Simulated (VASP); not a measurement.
# ZnH2I4 (C2/m) in VASP: single point with PBE

Aim: the single point of ZnH2I4 with PBE.

Everything below comes from runs of VASP 6.6.1. Logs are shortened: lines on timing, memory, paths and dates and some standing lists are left out, and cuts for length are marked.

**1. The cell of the first run**

It takes space group C2/m (No. 12, monoclinic). The conventional cell has a = 16.976 Å, b = 4.148 Å, c = 8.232 Å, α = 90.00°, β = 108.83°, γ = 90.00°. Within 3.9 Å of Zn (site symmetry 2/m) lie 6 I at 2.81 to 3.31 Å and 2 H at 3.83 Å. H (site symmetry m) has 1 I at 1.63 Å within 2.2 Å. Within 3.8 Å of I (site symmetry m) lie 2 Zn at 2.81 Å and 1 I at 3.79 Å. I (site symmetry m) has 1 H at 1.63 Å within 2.2 Å.

The cell was generated, and may not be a known phase.

**2. Single point, PBE**

INCAR reads:

```
SYSTEM = ZnH2I4
PREC     = Accurate       ! precision mode
ENCUT    = 500            ! plane-wave cutoff, eV
EDIFF    = 1E-6           ! SCF threshold, eV
ISMEAR   = 0              ! smearing method
SIGMA    = 0.15           ! smearing width, eV
LREAL    = .FALSE.        ! projectors in reciprocal space
LASPH    = .TRUE.         ! aspherical terms in the spheres
NELM     = 120            ! most SCF steps
ALGO     = Normal         ! electronic algorithm
ISIF     = 2              ! what is computed and relaxed
LWAVE    = .FALSE.        ! write WAVECAR
LCHARG   = .FALSE.        ! write CHGCAR
GGA      = PE             ! functional
NBANDS   = 30             ! bands
GGA_COMPAT= .FALSE.
```

KPOINTS reads:

```
regular mesh
0
G
  3 3 2
  0 0 0
```

POSCAR reads:

```
ZnH2I4
1.0
    9.7318505523     -2.0740212513      0.0144723591
    9.7318505523      2.0740212513      0.0144723591
   -4.6564718258      0.0000000000      6.7889083673
Zn H I
1 2 4
Direct
    0.0000000000      0.0000000000      0.0000000000
    0.7888154680      0.7888154680      0.9329686325
    0.2111845320      0.2111845320      0.0670313675
    0.4059232537      0.4059232537      0.7352722013
    0.5940767463      0.5940767463      0.2647277987
    0.8750962546      0.8750962546      0.1526809318
    0.1249037454      0.1249037454      0.8473190682
```

Potentials or basis: VASP PAW PBE potentials, release 64 (Zn, H, I).

Run with:

```bash
cat potpaw_PBE.64/Zn/POTCAR potpaw_PBE.64/H/POTCAR potpaw_PBE.64/I/POTCAR > POTCAR
mpirun -np 1 vasp_std > vasp.out
```

OUTCAR:

```text
SYSTEM = ZnH2I4
   PREC = Accurate
   ENCUT = 500
   EDIFF = 1E-6
   ISMEAR = 0
   LREAL = .FALSE.
   LASPH = .TRUE.
   NELM = 120
   ISIF = 2
   GGA = PE

 ion  position               nearest neighbor table
   1  0.000  0.000  0.000-   5 2.81   5 2.81   4 2.81   4 2.81   6 3.31   7 3.31
   2  0.789  0.789  0.933-   6 1.63
   3  0.211  0.211  0.067-   7 1.63
   4  0.406  0.406  0.735-   1 2.81   1 2.81
   5  0.594  0.594  0.265-   1 2.81   1 2.81
   6  0.875  0.875  0.153-   2 1.63   1 3.31
   7  0.125  0.125  0.847-   3 1.63   1 3.31

  Warning from LATTYP: Got some problem with cell dimensions!
  Tried to take original basis but could not verify dimensions!
  LATTYP: Found a base centered monoclinic cell.
 ALAT       =    16.9759192418
 B/A-ratio  =     0.2443486237
 C/A-ratio  =     0.4849443145
 COS(beta)  =    -0.3227738763

  Lattice vectors:

 A1 = (  -5.0753787265,   2.0740212513,  -6.8033807264)
 A2 = (  -5.0753787265,  -2.0740212513,  -6.8033807264)
 A3 = (  -4.6564718258,   0.0000000000,   6.7889083673)

Analysis of symmetry for initial positions (statically):
=====================================================================
 Subroutine PRICEL returns:
 Original cell was already a primitive cell.

 Routine SETGRP: Setting up the symmetry group for a
 base centered monoclinic supercell.

 Subroutine GETGRP returns: Found  4 space group operations
 (whereof  4 operations were pure point group operations)
 out of a pool of  4 trial point group operations.

The static configuration has the point symmetry C_2h.

Analysis of symmetry for dynamics (positions and initial velocities):
=====================================================================
 Subroutine PRICEL returns:
 Original cell was already a primitive cell.

 Routine SETGRP: Setting up the symmetry group for a
 base centered monoclinic supercell.

 Subroutine GETGRP returns: Found  4 space group operations
 (whereof  4 operations were pure point group operations)
 out of a pool of  4 trial point group operations.

The dynamic configuration has the point symmetry C_2h.

 Subroutine INISYM returns: Found  4 space group operations
 (whereof  4 operations are pure point group operations),
 and found     1 'primitive' translations

[... 86 lines left out ...]
   NELM   =    120;   NELMIN=  2; NELMDL= -5     # of ELM steps
   EDIFF  = 0.1E-05   stopping-criterion for ELM
   LREAL  =      F    real-space projection
   EDIFFG = 0.1E-04   stopping-criterion for IOM
   NSW    =      0    number of steps for IOM
   IBRION =     -1    ionic relax: 0-MD 1-quasi-New 2-CG
   NFREE  =      0    steps in history (QN), initial steepest desc. (CG)
   ISIF   =      2    stress and relaxation
   ISYM   =      2    0-nonsym 1-usesym 2-fastsym
   POTIM  = 0.5000    time-step for ionic-motion
   TEBEG  =    0.0;   TEEND  =   0.0 temperature during run
   PSTRESS=    0.0 pullay stress
   NELECT =      42.0000    total number of electrons
   NUPDOWN=      -1.0000    fix difference up-down
   EMIN   =  10.00;   EMAX   =-10.00  energy-range for DOS
   EFERMI =   0.00;   METHOD = LEGACY
   ISMEAR =     0;   SIGMA  =   0.15  broadening in eV -4-tet -1-fermi 0-gaus
   EFERMI_NEDOS =   21; number of points for ismear=-14 and -15
   IALGO  =     38    algorithm
   IMIX   =      4    mixing-type and parameters
     AMIX     =   0.40;   BMIX     =  1.00
     AMIX_MAG =   1.60;   BMIX_MAG =  1.00
  volume/ion in A,a.u.               =      39.19       264.47
  Fermi-wavevector in a.u.,A,eV,Ry     =   0.875785  1.654994 10.435659  0.766999
  Thomas-Fermi vector in A             =   1.995504
   LORBIT       =      0    0 simple, 1 ext, 2 COOP (PROOUT), +10 PAW based schemes
   GGA     = PE    functional components
   LHFCALC =     F    Hartree Fock is set to
   AEXX    =    0.0000 exact exchange contribution
   IVDW    =     0    specifies the selected vdW correction
   LEPSILON=     F    determine dielectric tensor
   LRPA    =     F    only Hartree local field effects (RPA)
 non-spin polarized calculation
 Gauss-broadening in eV      SIGMA  =   0.15
  energy-cutoff  :      500.00
  volume of cell :      274.34
 maximum number of plane-waves:      6999
 NGX is ok and might be reduce to    80
   NGX = 37   NGY = 37   NGZ = 31

 number of electron      41.9999989 magnetization

 Free energy of the ion-electron system (eV)
  ---------------------------------------------------
  ext. energy  EPLUGINS =         0.00000000
  ---------------------------------------------------
  free energy    TOTEN  =       -14.80608943 eV

  energy without entropy =      -14.80608943  energy(sigma->0) =      -14.80608943

 E-fermi :   0.6466     XC(G=0):  -6.7476

 val. band max:       -0.0446051446   @ k =   0.0000   0.0000   0.5000
 cond. band min:       2.0616884356   @ k =   0.0000   0.0000   0.0000
 fundamental gap:      2.1062935802
 Fermi energy:         0.6466084774

 k-point     1 :       0.0000    0.0000    0.0000
  band No.  band energies     occupation
      1     -12.7439      2.00000
      2     -12.5474      2.00000
      3     -11.6449      2.00000
      4     -11.2330      2.00000
      5      -6.2155      2.00000
      6      -6.1643      2.00000
[... 253 lines left out ...]
     29       6.5641      0.00000
     30       6.8974      0.00000

------------------------ aborting loop because EDIFF is reached ----------------------------------------

  FORCE on cell =-STRESS in cart. coord.  units (eV):
  Direction    XX          YY          ZZ          XY          YZ          ZX
  --------------------------------------------------------------------------------------
  -------------------------------------------------------------------------------------
  Total        0.1137900     -0.1661154      0.0004861      0.0000000      0.0000000     -0.0732264
  in kB        0.6645585     -0.9701506      0.0028387      0.0000000      0.0000000     -0.4276586
  external PRESSURE =      -0.1009178 kB  Pullay stress =       0.0000000 kB

 VOLUME and BASIS-vectors are now :
 -----------------------------------------------------------------------------
  energy-cutoff  :      500.00
  volume of cell :      274.34
      direct lattice vectors                 reciprocal lattice vectors
     9.731850552 -2.074021251  0.014472359     0.051325338 -0.241077568  0.035203744
     9.731850552  2.074021251  0.014472359     0.051325338  0.241077568  0.035203744
    -4.656471826  0.000000000  6.788908367    -0.000218827  0.000000000  0.147148994

 POSITION                                       TOTAL-FORCE (eV/Angst)
 -----------------------------------------------------------------------------------
      0.00000      0.00000      0.00000        -0.000000      0.000000      0.000000
     11.00893      0.00000      6.35667         0.029653      0.000000      0.026031
      3.79830      0.00000      0.46118        -0.029653      0.000000     -0.026031
      4.47699      0.00000      5.00344         0.027167      0.000000     -0.026144
     10.33023      0.00000      1.81441        -0.027167      0.000000      0.026144
     16.32166      0.00000      1.06187        -0.014476      0.000000     -0.024392
     -1.51443      0.00000      5.75599         0.014476      0.000000      0.024392
 -----------------------------------------------------------------------------------
    total drift:                               -0.000000     -0.000000     -0.000000

  FREE ENERGIE OF THE ION-ELECTRON SYSTEM (eV)
  ---------------------------------------------------
  free  energy   TOTEN  =       -14.8060894329 eV

  energy  without entropy=      -14.8060894329  energy(sigma->0) =      -14.80608943
```

OSZICAR:

```text
N       E                     dE             d eps       ncg     rms          rms(c)
DAV:   1     0.246150246485E+03    0.24615E+03   -0.15671E+04   480   0.112E+03
DAV:   2     0.103846867016E+02   -0.23577E+03   -0.22787E+03   586   0.222E+02
DAV:   3    -0.147259444641E+02   -0.25111E+02   -0.25028E+02   572   0.774E+01
DAV:   4    -0.154129650987E+02   -0.68702E+00   -0.68665E+00   634   0.136E+01
DAV:   5    -0.154243524986E+02   -0.11387E-01   -0.11387E-01   652   0.187E+00    0.106E+01
DAV:   6    -0.148871189715E+02    0.53723E+00   -0.85535E-01   606   0.172E+01    0.652E+00
DAV:   7    -0.148083541463E+02    0.78765E-01   -0.62872E-01   570   0.400E+00    0.115E+00
DAV:   8    -0.148055796967E+02    0.27744E-02   -0.43155E-02   558   0.136E+00    0.899E-01
DAV:   9    -0.148056110348E+02   -0.31338E-04   -0.39554E-03   616   0.382E-01    0.454E-01
DAV:  10    -0.148058970862E+02   -0.28605E-03   -0.99173E-04   570   0.181E-01    0.129E-01
DAV:  11    -0.148060447132E+02   -0.14763E-03   -0.44169E-04   608   0.116E-01    0.435E-02
DAV:  12    -0.148060841000E+02   -0.39387E-04   -0.13303E-04   576   0.589E-02    0.397E-02
DAV:  13    -0.148060890229E+02   -0.49229E-05   -0.30017E-05   616   0.224E-02    0.106E-02
DAV:  14    -0.148060894329E+02   -0.41003E-06   -0.85839E-07   424   0.511E-03
   1 F= -.14806089E+02 E0= -.14806089E+02  d E =-.116638E-10
```

stdout:

```text
POSCAR found type information on POSCAR ZnH I
 POSCAR found :  3 types and       7 ions
 scaLAPACK will be used
 LDA part: xc-table for (Slater+PW92), standard interpolation
 POSCAR, INCAR and KPOINTS ok, starting setup
 FFT: planning ... GRIDC
 FFT: planning ... GRID_SOFT
 FFT: planning ... GRID
 WAVECAR not read
 entering main loop
```

Run time: 3.6 min. Hardware: 1 thread of Intel Xeon 8481C, shared host; peak memory 0.77 GiB.

Results:

```yaml
Free_energy: -14.8061 eV
Pressure: 0.0 GPa
Largest_force: 0.039 eV/Å
Band_gap_on_the_k_mesh: 2.11 eV (least direct gap 2.12 eV)
```

Forces in eV/Å, atoms in the order of the input:
```
Zn   0.000  0.000  0.000
H    0.030  0.000  0.026
H   -0.030  0.000 -0.026
I    0.027  0.000 -0.026
I   -0.027  0.000  0.026
I   -0.014  0.000 -0.024
I    0.014  0.000  0.024
```

Caveat: the k points lie up to 0.52 Å⁻¹ apart; spin-orbit coupling is left out, which moves the levels of the heavy elements; this functional lacks dispersion, which binds layers or chains, so the pressure and a relaxed spacing across them are unreliable. A k mesh can miss the band edges.
